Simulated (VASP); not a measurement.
# FeRu (P-6m2) in VASP: single point with LDA

Aim: the single point of FeRu with LDA.

Everything below comes from runs of VASP 6.6.1. Logs are shortened: lines on timing, memory, paths and dates and some standing lists are left out, and cuts for length are marked.

**1. The cell of the first run**

The structure is hexagonal, space group P-6m2 (No. 187). Conventional cell: a = 2.643 Å, b = 2.643 Å, c = 4.070 Å, α = 90.00°, β = 90.00°, γ = 120.00°. Fe (site symmetry -6m2) has 6 Ru at 2.54 Å and 6 Fe at 2.64 Å within 3.4 Å. Within 3.4 Å of Ru (site symmetry -6m2) lie 6 Fe at 2.54 Å and 6 Ru at 2.64 Å.

**2. Single point, LDA**

File INCAR:

```
  ALGO = Normal
  EDIFF = 1E-6
  ENCUT = 690
  GGA_COMPAT = False
  ISIF = 2
  ISMEAR = -1
  LASPH = True
  LCHARG = False
  LREAL = False
  LWAVE = False
  NBANDS = 23
  NELM = 120
  PREC = Accurate
  SIGMA = 0.05
```

File KPOINTS:

```
k-points
0
Gamma
  12 12 7
```

File POSCAR:

```
FeRu
1.0
    2.6428014205      0.0000000000      0.0000000000
   -1.3214007102      2.2887331673      0.0000000000
    0.0000000000      0.0000000000      4.0702270000
Fe Ru
1 1
Direct
    0.0000000000      0.0000000000      0.5000000000
    0.6666666667      0.3333333333      0.0000000000
```

Potentials or basis: VASP PAW LDA potentials, release 64 (Fe_sv, Ru_sv).

Started as:

```sh
$ cat potpaw_LDA.64/Fe_sv/POTCAR potpaw_LDA.64/Ru_sv/POTCAR > POTCAR
$ mpirun -np 1 vasp_std > vasp.out
```

OUTCAR:

```text
EDIFF = 1E-6
   ENCUT = 690
   ISIF = 2
   ISMEAR = -1
   LASPH = True
   LREAL = False
   NELM = 120
   PREC = Accurate

 ion  position               nearest neighbor table
   1  0.000  0.000  0.500-   2 2.54   2 2.54   2 2.54   2 2.54   2 2.54   2 2.54
   2  0.667  0.333  0.000-   1 2.54   1 2.54   1 2.54   1 2.54   1 2.54   1 2.54

  LATTYP: Found a hexagonal cell.
 ALAT       =     2.6428014205
 C/A-ratio  =     1.5401183640

  Lattice vectors:

 A1 = (   2.6428014205,   0.0000000000,   0.0000000000)
 A2 = (  -1.3214007102,   2.2887331673,   0.0000000000)
 A3 = (   0.0000000000,   0.0000000000,   4.0702270000)

Analysis of symmetry for initial positions (statically):
=====================================================================
 Subroutine PRICEL returns:
 Original cell was already a primitive cell.

 Routine SETGRP: Setting up the symmetry group for a
 hexagonal supercell.

 Subroutine GETGRP returns: Found 12 space group operations
 (whereof 12 operations were pure point group operations)
 out of a pool of 24 trial point group operations.

The static configuration has the point symmetry D_3h.

Analysis of symmetry for dynamics (positions and initial velocities):
=====================================================================
 Subroutine PRICEL returns:
 Original cell was already a primitive cell.

 Routine SETGRP: Setting up the symmetry group for a
 hexagonal supercell.

 Subroutine GETGRP returns: Found 12 space group operations
 (whereof 12 operations were pure point group operations)
 out of a pool of 24 trial point group operations.

The dynamic configuration has the point symmetry D_3h.

 Subroutine INISYM returns: Found 12 space group operations
 (whereof 12 operations are pure point group operations),
 and found     1 'primitive' translations

----------------------------------------------------------------------------------------

                                     Primitive cell

  volume of cell :      24.6194

  direct lattice vectors                    reciprocal lattice vectors
     2.642801421  0.000000000  0.000000000     0.378386356  0.218461465  0.000000000
    -1.321400710  2.288733167  0.000000000     0.000000000  0.436922929  0.000000000
     0.000000000  0.000000000  4.070227000     0.000000000  0.000000000  0.245686543

  length of vectors
     2.642801421  2.642801420  4.070227000     0.436922929  0.436922929  0.245686543

  position of ions in fractional coordinates (direct lattice)
     0.000000000  0.000000000  0.500000000
     0.666666667  0.333333333  0.000000000

  ion indices of the primitive-cell ions
   primitive index   ion index
                 1           1
                 2           2

----------------------------------------------------------------------------------------

 KPOINTS: k-points

Automatic generation of k-mesh.
 Grid dimensions read from file:
 generate k-points for:   12   12    7

 Generating k-lattice:

  Cartesian coordinates                     Fractional coordinates (reciprocal lattice)
     0.031532196  0.018205122  0.000000000     0.083333333  0.000000000  0.000000000
     0.000000000  0.036410244  0.000000000     0.000000000  0.083333333  0.000000000
     0.000000000  0.000000000  0.035098078     0.000000000  0.000000000  0.142857143

  Length of vectors
     0.036410244  0.036410244  0.035098078

  Shift w.r.t. Gamma in fractional coordinates (k-lattice)
     0.000000000  0.000000000  0.000000000

 Subroutine IBZKPT returns following result:
 ===========================================

 Found     76 irreducible k-points:

 Following reciprocal coordinates:
            Coordinates               Weight
  0.000000  0.000000  0.000000      1.000000
  0.083333 -0.000000  0.000000      6.000000
  0.166667 -0.000000  0.000000      6.000000
  0.250000 -0.000000  0.000000      6.000000
  0.333333 -0.000000  0.000000      6.000000
  0.416667 -0.000000  0.000000      6.000000
[... 16 lines left out ...]
  0.250000 -0.000000  0.142857     12.000000
  0.333333 -0.000000  0.142857     12.000000
 [... further k-points ...]
   k-points           NKPTS =     76   k-points in BZ     NKDIM =     76   number of bands    NBANDS=     23
   number of dos      NEDOS =    301   number of ions     NIONS =      2
   total plane-waves  NPLWV =  20736
   dimension x,y,z NGX =    24 NGY =   24 NGZ =   36
   dimension x,y,z NGXF=    48 NGYF=   48 NGZF=   72
   ions per type =               1   1
   NGX,Y,Z   is equivalent  to a cutoff of  15.10, 15.10, 14.70 a.u.
   NGXF,Y,Z  is equivalent  to a cutoff of  30.19, 30.19, 29.41 a.u.
 SYSTEM =  unknown system
   PREC   = accura    normal or accurate (medium, high low for compatibility)
   ISTART =      0    job   : 0-new  1-cont  2-samecut
   ICHARG =      2    charge: 1-file 2-atom 10-const
   ISPIN  =      1    spin polarized calculation?
   LNONCOLLINEAR =      F non collinear calculations
   LSORBIT =      F    spin-orbit coupling
   LASPH  =      T    aspherical Exc in radial PAW
   ENCUT  =  690.0 eV  50.71 Ry    7.12 a.u.   5.66  5.66  8.72*2*pi/ulx,y,z
   NELM   =    120;   NELMIN=  2; NELMDL= -5     # of ELM steps
   EDIFF  = 0.1E-05   stopping-criterion for ELM
   LREAL  =      F    real-space projection
   EDIFFG = 0.1E-04   stopping-criterion for IOM
   NSW    =      0    number of steps for IOM
   IBRION =     -1    ionic relax: 0-MD 1-quasi-New 2-CG
   NFREE  =      0    steps in history (QN), initial steepest desc. (CG)
   ISIF   =      2    stress and relaxation
   ISYM   =      2    0-nonsym 1-usesym 2-fastsym
   POTIM  = 0.5000    time-step for ionic-motion
   TEBEG  =    0.0;   TEEND  =   0.0 temperature during run
   PSTRESS=    0.0 pullay stress
   NELECT =      32.0000    total number of electrons
   NUPDOWN=      -1.0000    fix difference up-down
   EMIN   =  10.00;   EMAX   =-10.00  energy-range for DOS
   EFERMI =   0.00;   METHOD = LEGACY
   ISMEAR =    -1;   SIGMA  =   0.05  broadening in eV -4-tet -1-fermi 0-gaus
   EFERMI_NEDOS =   21; number of points for ismear=-14 and -15
   IALGO  =     38    algorithm
   IMIX   =      4    mixing-type and parameters
     AMIX     =   0.40;   BMIX     =  1.00
     AMIX_MAG =   1.60;   BMIX_MAG =  1.00
  volume/ion in A,a.u.               =      12.31        83.07
  Fermi-wavevector in a.u.,A,eV,Ry     =   1.786619  3.376221 43.429918  3.192009
  Thomas-Fermi vector in A             =   2.850164
   LORBIT       =      0    0 simple, 1 ext, 2 COOP (PROOUT), +10 PAW based schemes
   GGA     = CA    functional components
   LHFCALC =     F    Hartree Fock is set to
   AEXX    =    0.0000 exact exchange contribution
   IVDW    =     0    specifies the selected vdW correction
   LEPSILON=     F    determine dielectric tensor
   LRPA    =     F    only Hartree local field effects (RPA)
 non-spin polarized calculation
  energy-cutoff  :      690.00
  volume of cell :       24.62
 maximum number of plane-waves:      1031
 NGX is ok and might be reduce to    24
   NGX = 11   NGY = 11   NGZ = 17

 number of electron      31.9999993 magnetization

 Free energy of the ion-electron system (eV)
  ---------------------------------------------------
  ext. energy  EPLUGINS =         0.00000000
  ---------------------------------------------------
  free energy    TOTEN  =       -19.91838296 eV

  energy without entropy =      -19.90016147  energy(sigma->0) =      -19.90927222

 E-fermi :  13.6882     XC(G=0): -14.4149

 val. band max:       13.6846900079   @ k =   0.1667   0.0833   0.2857
 cond. band min:      13.6921850350   @ k =   0.3333   0.0833   0.2857
 fundamental gap:      0.0074950271
 Fermi energy:        13.6881597113

 k-point     1 :       0.0000    0.0000    0.0000
  band No.  band energies     occupation
      1     -72.3674      2.00000
      2     -58.9656      2.00000
      3     -39.0464      2.00000
      4     -38.8115      2.00000
      5     -38.8115      2.00000
      6     -29.1498      2.00000
[... 15 lines left out ...]
     22      29.6887      0.00000
     23      34.5390      0.00000

 k-point     2 :       0.0833   -0.0000    0.0000
  band No.  band energies     occupation
      1     -72.3655      2.00000
      2     -58.9561      2.00000
      3     -39.0441      2.00000
      4     -38.8256      2.00000
      5     -38.8150      2.00000
      6     -29.1418      2.00000
[... 15 lines left out ...]
     22      30.0593      0.00000
     23      33.4477      0.00000

 k-point     3 :       0.1667   -0.0000    0.0000
  band No.  band energies     occupation
      1     -72.3601      2.00000
      2     -58.9299      2.00000
      3     -39.0373      2.00000
      4     -38.8638      2.00000
      5     -38.8244      2.00000
      6     -29.1200      2.00000
[... 15 lines left out ...]
     22      29.4584      0.00000
     23      32.1848      0.00000

 k-point     4 :       0.2500   -0.0000    0.0000
  band No.  band energies     occupation
      1     -72.3527      2.00000
      2     -58.8940      2.00000
      3     -39.0278      2.00000
      4     -38.9158      2.00000
      5     -38.8372      2.00000
      6     -29.1404      2.00000
[... 15 lines left out ...]
     22      26.6613      0.00000
     23      30.4276      0.00000

 k-point     5 :       0.3333   -0.0000    0.0000
  band No.  band energies     occupation
      1     -72.3454      2.00000
      2     -58.8579      2.00000
      3     -39.0182      2.00000
      4     -38.9671      2.00000
      5     -38.8500      2.00000
      6     -29.3725      2.00000
[... 15 lines left out ...]
     22      24.3921      0.00000
     23      28.6757      0.00000

 k-point     6 :       0.4167   -0.0000    0.0000
  band No.  band energies     occupation
      1     -72.3400      2.00000
      2     -58.8313      2.00000
      3     -39.0113      2.00000
      4     -39.0050      2.00000
      5     -38.8594      2.00000
      6     -29.5394      2.00000
[... 15 lines left out ...]
     22      24.2334      0.00000
     23      27.3869      0.00000

 k-point     7 :       0.5000   -0.0000    0.0000
  band No.  band energies     occupation
      1     -72.3380      2.00000
      2     -58.8215      2.00000
      3     -39.0188      2.00000
      4     -39.0088      2.00000
      5     -38.8628      2.00000
      6     -29.5999      2.00000
[... 353 lines left out ...]
     22      29.5734      0.00000
     23      33.6137      0.00000

 k-point    21 :       0.0833   -0.0000    0.1429
  band No.  band energies     occupation
      1     -72.3654      2.00000
      2     -58.9563      2.00000
      3     -39.0419      2.00000
      4     -38.8256      2.00000
      5     -38.8150      2.00000
      6     -29.1470      2.00000
[... 15 lines left out ...]
     22      29.9557      0.00000
     23      33.0388      0.00000

 k-point    22 :       0.1667   -0.0000    0.1429
  band No.  band energies     occupation
      1     -72.3601      2.00000
      2     -58.9301      2.00000
      3     -39.0355      2.00000
      4     -38.8640      2.00000
      5     -38.8243      2.00000
      6     -29.1240      2.00000
[... 15 lines left out ...]
     22      29.5289      0.00000
     23      31.9401      0.00000

 k-point    23 :       0.2500   -0.0000    0.1429
  band No.  band energies     occupation
      1     -72.3527      2.00000
      2     -58.8941      2.00000
      3     -39.0267      2.00000
      4     -38.9160      2.00000
      5     -38.8371      2.00000
      6     -29.1399      2.00000
[... 15 lines left out ...]
     22      26.9277      0.00000
     23      30.7547      0.00000

 k-point    24 :       0.3333   -0.0000    0.1429
  band No.  band energies     occupation
      1     -72.3453      2.00000
      2     -58.8579      2.00000
      3     -39.0179      2.00000
      4     -38.9677      2.00000
      5     -38.8498      2.00000
      6     -29.3714      2.00000
[... 15 lines left out ...]
     22      25.5699      0.00000
     23      29.0772      0.00000

 [... further k-points ...]

------------------------ aborting loop because EDIFF is reached ----------------------------------------

  FORCE on cell =-STRESS in cart. coord.  units (eV):
  Direction    XX          YY          ZZ          XY          YZ          ZX
  --------------------------------------------------------------------------------------
  -------------------------------------------------------------------------------------
  Total       -3.1502208     -3.1502208     -3.0642228     -0.0000000      0.0000000      0.0000000
  in kB     -205.0091558   -205.0091558   -199.4126021     -0.0000000      0.0000000      0.0000000
  external PRESSURE =    -203.1436379 kB  Pullay stress =       0.0000000 kB

 VOLUME and BASIS-vectors are now :
 -----------------------------------------------------------------------------
  energy-cutoff  :      690.00
  volume of cell :       24.62
      direct lattice vectors                 reciprocal lattice vectors
     2.642801421  0.000000000  0.000000000     0.378386356  0.218461465  0.000000000
    -1.321400710  2.288733167  0.000000000     0.000000000  0.436922929  0.000000000
     0.000000000  0.000000000  4.070227000     0.000000000  0.000000000  0.245686543

 POSITION                                       TOTAL-FORCE (eV/Angst)
 -----------------------------------------------------------------------------------
      0.00000      0.00000      2.03511        -0.000000      0.000000      0.000000
      1.32140      0.76291      0.00000         0.000000      0.000000      0.000000
 -----------------------------------------------------------------------------------
    total drift:                               -0.000000      0.000000      0.000000

  FREE ENERGIE OF THE ION-ELECTRON SYSTEM (eV)
  ---------------------------------------------------
  free  energy   TOTEN  =       -19.9183829649 eV

  energy  without entropy=      -19.9001614720  energy(sigma->0) =      -19.90927222
```

Run time: 41 s. Hardware: 1 thread of Intel Xeon Platinum 8259CL at 2.50GHz (Skylake/Cascade Lake), shared host; peak memory 0.18 GiB.

Results:

```yaml
Free_energy: -19.9184 eV
Pressure: -20.3 GPa
Band_gap_on_the_k_mesh: zero (bands 16 and 17 overlap by 1.89 eV)
```

Levels at points of the mesh, in eV from the Fermi level:
| k point | band 12 | band 13 | band 14 | band 15 | band 16 | band 17 | band 18 | band 19 | band 20 | band 21 |
| --- | --- | --- | --- | --- | --- | --- | --- | --- | --- | --- |
| (0.00, 0.00, 0.00) | -2.41 | -1.51 | -1.15 | -1.15 | -1.13 | -1.13 | 1.01 | 1.01 | 1.22 | 9.68 |
| (0.50, 0.00, 0.00) | -2.44 | -1.95 | -1.43 | -1.00 | 0.55 | 1.47 | 2.02 | 2.88 | 5.67 | 10.77 |

Caveat: the cell stands under tension; the run has no spin polarisation. Spin polarisation is off, so any magnetic state and its effect on volume and gap are missing.
